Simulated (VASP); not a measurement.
# Ga24N23 (a cell with a defect) in VASP: single point with PBE

Aim: the single point of Ga24N23 (a cell with a defect) with PBE.

Program: VASP 6.6.1. These are calculated values, not measurements. Logs are shortened: lines on timing, memory, paths and dates and some standing lists are left out, and cuts for length are marked.

## 1. The cell of the first run

The cell holds a defect, 47 atoms: a = 8.302 Å, b = 8.302 Å, c = 8.302 Å, α = 84.36°, β = 84.36°, γ = 84.36°.

## 2. Single point, PBE, collinear spin (atoms taken out, then relaxed in part)

Contents of INCAR:

```
PREC = Accurate
ENCUT = 520
EDIFF = 1E-6
ISMEAR = 0
SIGMA = 0.01
LREAL = Auto
LASPH = True
NELM = 150
ALGO = Normal
ISIF = 2
LWAVE = False
LCHARG = False
ISPIN = 2
MAGMOM = 0 0 0 0 0 0 0 0 0 0 0 0.25 0.25 0 0 0.25 0 0 0 0 0 0 0.25 0 0 0 0 0 0 0 0 0 0 0 0 0 0 0 0 0 0 0 0 0 0 0 0
LORBIT = 11
GGA = PE
NBANDS = 246
KPAR = 2
```

Contents of KPOINTS:

```
Automatic mesh
0
Gamma
  2 2 2
  0.5 0.5 0.5
```

Contents of POSCAR:

```
Ga24N23
1.0
    3.2184289238     -5.5744824166     -5.2430304959
   -6.4368578476      0.0000000000     -5.2430304959
    3.2184289238      5.5744824166     -5.2430304959
Ga N
24 23
Direct
    0.3337188137      0.4996166910      0.1650694370
    0.0006874645      0.1664179001      0.8345893753
    0.6671080643      0.3350820079      0.0020392335
    0.1661086380      0.8335044425      0.0001485906
    0.1667830067      0.3328277755      0.5004670112
    0.8312469109     -0.0014098568      0.1674034175
    0.5004661327      0.6669519534      0.8297051801
    0.8356600056      0.4987847279      0.6681742012
    0.5011029372      0.1689870308      0.3350689535
    0.3353789431      0.0005627254      0.6660601068
    0.0016952603      0.6671039048      0.3324080928
    0.6726852611      0.8224258794      0.4973317218
    0.6701727280      0.5095872343      0.3399201907
    0.3336167364      0.1673309798     -0.0010457045
    0.0004107131      0.3331738947      0.1663266972
    0.4885734399      0.8290823555      0.1765875524
    0.5000205956      0.3355337193      0.6662539594
    0.1660444006      0.0020539470      0.3331481428
    0.8313287183      0.6673916151      0.0007266811
    0.1682081081      0.5025482314      0.8300800072
    0.8328185417      0.1641190388      0.5013933024
    0.6651456938     -0.0008491783      0.8354026331
    0.3347464073      0.6743197992      0.4848398965
    0.0025932739      0.8341702732      0.6690356646
    0.2083092649      0.3752128836      0.0383880442
    0.8760282595      0.5419677787      0.2070419098
    0.3737016179      0.0457557272      0.2087463661
    0.3757289011      0.5462718765      0.6981740511
    0.0394260380      0.2083070634      0.3749607944
    0.7007949096      0.8717425247      0.0470649974
    0.0402725560      0.7080631753      0.8760215132
    0.7092256331      0.3734466864      0.5429657148
    0.5413713134      0.2092766775      0.8749528715
    0.2078189331      0.8783772392      0.5411214743
    0.8738475941      0.0403563471      0.7106703302
    0.5437126570      0.3802234126      0.2120620868
    0.2089823344      0.0405085472      0.8743279809
    0.8738336575      0.2068682218      0.0421842581
    0.3733609807      0.7061114913      0.0371195572
    0.3750323708      0.2088299090      0.5420479786
    0.0409640311      0.8754472572      0.2077150986
    0.7077167715      0.5413181737      0.8740701819
    0.0426643414      0.3733030998      0.7087227521
    0.7063548209      0.0370943922      0.3757091004
    0.5432719442      0.8732926699      0.7038567375
    0.2070752674      0.5384031997      0.3718756188
    0.8832436174      0.7052549696      0.5438328916
```

Potentials or basis: VASP PAW PBE potentials, release 64 (Ga_d, N).

On the command line:

```bash
$ cat potpaw_PBE.64/Ga_d/POTCAR potpaw_PBE.64/N/POTCAR > POTCAR
$ mpirun -np 4 vasp_std > vasp.out
```

OUTCAR:

```text
PREC = Accurate
   ENCUT = 520
   EDIFF = 1E-6
   ISMEAR = 0
   LREAL = Auto
   LASPH = True
   NELM = 150
   ISIF = 2
   ISPIN = 2
   LORBIT = 11
   GGA = PE

 ion  position               nearest neighbor table
   1  0.334  0.500  0.165-  46 1.96  39 1.96  36 1.97  25 1.97
   2  0.001  0.166  0.835-  43 1.96  38 1.97  37 1.97  35 1.98
   3  0.667  0.335  0.002-  42 1.96  38 1.97  36 1.98  33 1.99
   4  0.166  0.834  0.000-  39 1.96  41 1.97  37 1.97  31 1.97
   5  0.167  0.333  0.500-  46 1.96  43 1.96  40 1.97  29 1.98
   6  0.831  0.999  0.167-  44 1.96  41 1.97  38 1.97  30 1.98
   7  0.500  0.667  0.830-  45 1.96  39 1.97  42 1.97  28 1.98
   8  0.836  0.499  0.668-  43 1.96  42 1.97  47 1.97  32 1.98
   9  0.501  0.169  0.335-  40 1.96  44 1.97  27 1.98  36 1.99
  10  0.335  0.001  0.666-  40 1.96  34 1.96  45 1.97  37 1.97
  11  0.002  0.667  0.332-  46 1.96  47 1.96  41 1.97  26 1.97
  12  0.673  0.822  0.497-  47 1.97  44 1.99  45 1.99
  13  0.670  0.510  0.340-  26 1.97  32 1.97  36 2.01
  14  0.334  0.167  0.999-  33 1.96  25 1.96  27 1.97  37 1.97
  15  0.000  0.333  0.166-  29 1.97  26 1.97  38 1.98  25 1.98
  16  0.489  0.829  0.177-  27 1.98  39 1.98  30 2.02
  17  0.500  0.336  0.666-  32 1.96  28 1.97  40 1.97  33 1.98
[... 28 lines left out ...]
  46  0.207  0.538  0.372-  11 1.96   1 1.96   5 1.96  23 1.98
  47  0.883  0.705  0.544-  24 1.96  11 1.96   8 1.97  12 1.97

  LATTYP: Found a trigonal (rhomboedric) cell.
 ALAT       =     8.3019580661
 COS(alpha) =     0.0982668729

  Lattice vectors:

 A1 = (   3.2184289238,  -5.5744824166,  -5.2430304959)
 A2 = (  -6.4368578476,   0.0000000000,  -5.2430304959)
 A3 = (   3.2184289238,   5.5744824166,  -5.2430304959)

Analysis of symmetry for initial positions (statically):
=====================================================================
 Subroutine PRICEL returns:
 Original cell was already a primitive cell.

 Routine SETGRP: Setting up the symmetry group for a
 trigonal (rhombohedral) supercell.

 Subroutine GETGRP returns: Found  1 space group operations
 (whereof  1 operations were pure point group operations)
 out of a pool of 12 trial point group operations.

The static configuration has the point symmetry C_1 .

Analysis of symmetry for dynamics (positions and initial velocities):
=====================================================================
 Subroutine PRICEL returns:
 Original cell was already a primitive cell.

 Routine SETGRP: Setting up the symmetry group for a
 trigonal (rhombohedral) supercell.

 Subroutine GETGRP returns: Found  1 space group operations
 (whereof  1 operations were pure point group operations)
 out of a pool of 12 trial point group operations.

The dynamic configuration has the point symmetry C_1 .

Analysis of structural, dynamic, and magnetic symmetry:
=====================================================================
 Subroutine PRICEL returns:
 Original cell was already a primitive cell.

 Routine SETGRP: Setting up the symmetry group for a
 trigonal (rhombohedral) supercell.

 Subroutine GETGRP returns: Found  1 space group operations
 (whereof  1 operations were pure point group operations)
 out of a pool of 12 trial point group operations.

The overall configuration has the point symmetry C_1 .

 Subroutine INISYM returns: Found  1 space group operations
 (whereof  1 operations are pure point group operations),
 and found     1 'primitive' translations

----------------------------------------------------------------------------------------

                                     Primitive cell

  volume of cell :     564.3936

  direct lattice vectors                    reciprocal lattice vectors
     3.218428924 -5.574482417 -5.243030496     0.051785101 -0.089694426 -0.063576463
    -6.436857848  0.000000000 -5.243030496    -0.103570202  0.000000000 -0.063576463
     3.218428924  5.574482417 -5.243030496     0.051785101  0.089694426 -0.063576463

  length of vectors
     8.301958066  8.301958066  8.301958066     0.121526760  0.121526760  0.121526760

[... 132 lines left out ...]
   number of dos      NEDOS =    301   number of ions     NIONS =     47
   total plane-waves  NPLWV = 262144
   dimension x,y,z NGX =    64 NGY =   64 NGZ =   64
   dimension x,y,z NGXF=   128 NGYF=  128 NGZF=  128
   ions per type =              24  23
   NGX,Y,Z   is equivalent  to a cutoff of  12.82, 12.82, 12.82 a.u.
   NGXF,Y,Z  is equivalent  to a cutoff of  25.63, 25.63, 25.63 a.u.
 SYSTEM =  unknown system
   PREC   = accura    normal or accurate (medium, high low for compatibility)
   ISTART =      0    job   : 0-new  1-cont  2-samecut
   ICHARG =      2    charge: 1-file 2-atom 10-const
   ISPIN  =      2    spin polarized calculation?
   LNONCOLLINEAR =      F non collinear calculations
   LSORBIT =      F    spin-orbit coupling
   LASPH  =      T    aspherical Exc in radial PAW
   ENCUT  =  520.0 eV  38.22 Ry    6.18 a.u.  15.44 15.44 15.44*2*pi/ulx,y,z
   NELM   =    150;   NELMIN=  2; NELMDL= -5     # of ELM steps
   EDIFF  = 0.1E-05   stopping-criterion for ELM
   LREAL  =      T    real-space projection
   EDIFFG = 0.1E-04   stopping-criterion for IOM
   NSW    =      0    number of steps for IOM
   IBRION =     -1    ionic relax: 0-MD 1-quasi-New 2-CG
   NFREE  =      0    steps in history (QN), initial steepest desc. (CG)
   ISIF   =      2    stress and relaxation
   ISYM   =      2    0-nonsym 1-usesym 2-fastsym
   POTIM  = 0.5000    time-step for ionic-motion
   TEBEG  =    0.0;   TEEND  =   0.0 temperature during run
   PSTRESS=    0.0 pullay stress
   NELECT =     427.0000    total number of electrons
   NUPDOWN=      -1.0000    fix difference up-down
   EMIN   =  10.00;   EMAX   =-10.00  energy-range for DOS
   EFERMI =   0.00;   METHOD = LEGACY
   ISMEAR =     0;   SIGMA  =   0.01  broadening in eV -4-tet -1-fermi 0-gaus
   EFERMI_NEDOS =   21; number of points for ismear=-14 and -15
   IALGO  =     38    algorithm
   IMIX   =      4    mixing-type and parameters
     AMIX     =   0.40;   BMIX     =  1.00
     AMIX_MAG =   1.60;   BMIX_MAG =  1.00
  volume/ion in A,a.u.               =      12.01        81.04
  Fermi-wavevector in a.u.,A,eV,Ry     =   1.491730  2.818960 30.276459  2.225257
  Thomas-Fermi vector in A             =   2.604348
   LORBIT       =     11    0 simple, 1 ext, 2 COOP (PROOUT), +10 PAW based schemes
   GGA     = PE    functional components
   LHFCALC =     F    Hartree Fock is set to
   AEXX    =    0.0000 exact exchange contribution
   IVDW    =     0    specifies the selected vdW correction
   LEPSILON=     F    determine dielectric tensor
   LRPA    =     F    only Hartree local field effects (RPA)
 spin polarized calculation
 Gauss-broadening in eV      SIGMA  =   0.01
  energy-cutoff  :      520.00
  volume of cell :      564.39
 maximum number of plane-waves:     15214
 NGX is ok and might be reduce to    64

 number of electron     427.0000022 magnetization       1.0000926

 Free energy of the ion-electron system (eV)
  ---------------------------------------------------
  ext. energy  EPLUGINS =         0.00000000
  ---------------------------------------------------
  free energy    TOTEN  =      -279.96219199 eV

  energy without entropy =     -279.96219199  energy(sigma->0) =     -279.96219199

 E-fermi :   7.1353     XC(G=0): -11.4591

 val. band max:        7.0424190944   @ k =   0.2500   0.2500  -0.2500
 cond. band min:       7.2683676304   @ k =   0.2500  -0.2500   0.2500
 fundamental gap:      0.2259485360
 Fermi energy:         7.1353474672

 spin component 1

 k-point     1 :       0.2500    0.2500    0.2500
  band No.  band energies     occupation
      1     -10.6356      1.00000
      2     -10.2690      1.00000
      3     -10.2448      1.00000
      4     -10.2088      1.00000
      5     -10.0810      1.00000
      6     -10.0657      1.00000
[... 901 lines left out ...]
    224      10.0270      0.00000
    225      10.0692      0.00000
 Fermi energy:         7.1353474672

 spin component 2

 k-point     1 :       0.2500    0.2500    0.2500
  band No.  band energies     occupation
      1     -10.6167      1.00000
      2     -10.2492      1.00000
      3     -10.2277      1.00000
      4     -10.1913      1.00000
      5     -10.0629      1.00000
      6     -10.0515      1.00000
[... 901 lines left out ...]
    224      10.0526      0.00000
    225      10.0998      0.00000
 [bands above 225 left out]

------------------------ aborting loop because EDIFF is reached ----------------------------------------

  FORCE on cell =-STRESS in cart. coord.  units (eV):
  Direction    XX          YY          ZZ          XY          YZ          ZX
  --------------------------------------------------------------------------------------
  -------------------------------------------------------------------------------------
  Total       -0.0065628     -3.0035545      0.5962149     -2.3952396      1.3278190     -2.5080948
  in kB       -0.0186302     -8.5263664      1.6925102     -6.7995071      3.7693577     -7.1198760
  external PRESSURE =      -2.2841621 kB  Pullay stress =       0.0000000 kB

 VOLUME and BASIS-vectors are now :
 -----------------------------------------------------------------------------
  energy-cutoff  :      520.00
  volume of cell :      564.39
      direct lattice vectors                 reciprocal lattice vectors
     3.218428924 -5.574482417 -5.243030496     0.051785101 -0.089694426 -0.063576463
    -6.436857848  0.000000000 -5.243030496    -0.103570202  0.000000000 -0.063576463
     3.218428924  5.574482417 -5.243030496     0.051785101  0.089694426 -0.063576463

 POSITION                                       TOTAL-FORCE (eV/Angst)
 -----------------------------------------------------------------------------------
     -1.61065     -0.94013     -5.23467         0.004426      0.003853      0.006546
      1.61707      4.64857     -5.25192        -0.002387     -0.001713      0.000552
     -0.00327     -3.70741     -5.26520         0.000614     -0.000297     -0.002960
     -4.83006     -0.92514     -5.24178        -0.003157      0.001755      0.008107
      0.00513      1.86012     -5.24344         0.001689      0.002507     -0.002515
     -3.21370     -3.70058    -10.47159        -0.000560     -0.001510      0.002650
[... 39 lines left out ...]
     -1.60231      0.91868     -5.85832        -0.005464     -0.004742     -0.000181
      0.05332     -1.89204    -11.17988         0.000109     -0.003780      0.003145
 -----------------------------------------------------------------------------------
    total drift:                                0.005883     -0.003270      0.010063

  FREE ENERGIE OF THE ION-ELECTRON SYSTEM (eV)
  ---------------------------------------------------
  free  energy   TOTEN  =      -279.9621919885 eV

  energy  without entropy=     -279.9621919885  energy(sigma->0) =     -279.96219199

 total charge

# of ion       s       p       d       tot
------------------------------------------
    1        0.784   0.863  10.165  11.812
    2        0.783   0.861  10.162  11.805
    3        0.782   0.852  10.157  11.791
    4        0.784   0.868  10.165  11.817
    5        0.783   0.863  10.162  11.808
    6        0.783   0.858  10.160  11.801
[... 39 lines left out ...]
   46        1.232   2.495   0.000   3.727
   47        1.235   2.494   0.000   3.728
--------------------------------------------------
tot         47.218  77.545 243.587 368.350

 magnetization (x)

# of ion       s       p       d       tot
------------------------------------------
    1       -0.000  -0.001   0.000  -0.001
    2        0.000   0.000   0.000   0.001
    3        0.000  -0.000  -0.000   0.000
    4        0.001   0.001   0.000   0.002
    5        0.002   0.003   0.001   0.006
    6        0.001   0.000   0.000   0.001
[... 39 lines left out ...]
   46        0.007   0.022   0.000   0.029
   47        0.011   0.038   0.000   0.049
--------------------------------------------------
tot          0.234   0.374   0.036   0.644
```

Run time: 9.8 min. Hardware: 4 MPI ranks of Intel Xeon 6975P-C (Granite Rapids), shared host; peak memory 0.71 GiB.

Results:

```
Free energy                                           : -279.9622 eV
Pressure                                              : -0.2 GPa
Largest force                                         : 0.026 eV/Å
Band gap on the k mesh                                : 0.23 eV
Net moment                                            : 1.00 μB per cell
Site moments                                          : Ga -0.00, +0.00, +0.01, +0.09, +0.06, +0.08, +0.02 (each value once); N +0.01, +0.02, +0.03, +0.00, -0.00, +0.05 (each value once) μB
Valence electrons inside the program's atomic spheres : Ga 11.81, 11.80, 11.79, 11.82, 11.69, 11.68, 11.67, 11.78, 11.77, 11.83 (each value once); N 3.72, 3.70, 3.73, 3.71 (each value once)
```

Forces in eV/Å, atoms in the order of the input:
```
Ga   0.004  0.004  0.007
Ga  -0.002 -0.002  0.001
Ga   0.001  0.000 -0.003
Ga  -0.003  0.002  0.008
Ga   0.002  0.003 -0.003
Ga  -0.001 -0.002  0.003
Ga   0.003  0.006 -0.001
Ga   0.001  0.001 -0.002
Ga  -0.001  0.003  0.003
Ga  -0.004  0.004  0.001
Ga   0.003 -0.001 -0.003
Ga   0.008  0.013  0.002
Ga  -0.003  0.014 -0.016
Ga   0.006  0.003 -0.003
Ga  -0.001  0.006  0.004
Ga  -0.003  0.007  0.011
Ga   0.000 -0.001 -0.001
Ga  -0.003  0.006 -0.002
Ga   0.004  0.001  0.004
Ga   0.001 -0.002  0.001
Ga  -0.006  0.005 -0.001
Ga  -0.002 -0.002  0.005
Ga  -0.005 -0.024 -0.007
Ga   0.001  0.000  0.000
N   -0.002 -0.005  0.001
N   -0.006 -0.006 -0.006
N   -0.019  0.001 -0.004
N    0.009  0.008 -0.005
N    0.000 -0.002  0.001
N    0.002 -0.006 -0.008
N   -0.004  0.001 -0.003
N    0.019  0.000  0.001
N    0.000  0.004  0.001
N   -0.001 -0.003  0.000
N    0.003 -0.003 -0.001
N   -0.001 -0.005  0.016
N    0.003 -0.002  0.001
N    0.000 -0.003 -0.001
N    0.000 -0.006  0.002
N    0.002  0.002  0.000
N    0.003  0.000  0.000
N   -0.002 -0.003 -0.002
N   -0.002 -0.002  0.003
N   -0.001 -0.005  0.003
N    0.002  0.002 -0.006
N   -0.005 -0.005  0.000
N    0.000 -0.004  0.003
```

Stress tensor (GPa, compression positive):
```
 0.00 -0.68 -0.71
-0.68 -0.85  0.38
-0.71  0.38  0.17
```

Caveat: the cell differs from its parent crystal (atoms taken out, then relaxed in part).
